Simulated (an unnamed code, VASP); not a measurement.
# One calculation of AsPt, two programs

```
CELL_PARAMETERS angstrom
3.38882 0.00000 0.00000
0.00000 3.38882 0.00000
0.00000 0.00000 3.77546
ATOMIC_POSITIONS crystal
As 0.00000 0.00000 0.00000
Pt 0.50000 0.50000 0.50000
```

Change from the starting cell: species swapped into the MnPd type (P4/mmm, No. 123).

Alike in both runs: task relaxation of cell and atoms; functional PBE; k mesh 6 × 6 × 4; occupations gaussian, width 0.1 eV; no spin polarisation.

|  | VASP | unnamed code |
| --- | --- | --- |
| version | VASP 6.6.1 | unnamed code |
| potentials or method | VASP PAW PBE potentials, release 64 (As, Pt), cutoff 600 eV | scalar-relativistic, plane waves, PAW |
| valence electrons in the cell | 15 | 33 |

```tsv
	VASP	unnamed code	unnamed code less VASP
gap on the k mesh at the Fermi level, each at its own relaxed structure (eV)	none	none	-
relaxed volume (Å³/atom)	16.72	16.72	+0.005
relaxed length of the cell vector where the two differ most in proportion (Å)	3.395	3.386	-0.0092
```

A gap of «none» marks a metal or a gap that the smearing closes. VASP's potentials hold 15 valence electrons a cell and the unnamed code's 33, so a difference there can come from the potentials and not from the codes.

The k mesh is coarse, so the values compare programs but aren't converged. Spin-orbit coupling is off throughout. Noted on VASP's run: the volume moved by over 15 %.

How long it took:

|  | VASP | unnamed code |
| --- | --- | --- |
| wall time | not given | 17 s |
| run on | 1 core | 1 thread |
| processor | Intel Xeon Platinum 8259CL (Skylake/Cascade Lake) | Arm Neoverse N1 |
| launch command | `mpirun -np 1 vasp_std > vasp.out` | `dft run input.yaml --threads 1 --pin off --max-ram 2560MiB --backend cpu --events-out ev --progress --plain --runs-dir out` |

Each run was timed once on a host shared with other jobs, which can slow it. The unnamed code's time covers its whole relaxation, of 6 steps. The unnamed code was a development build.
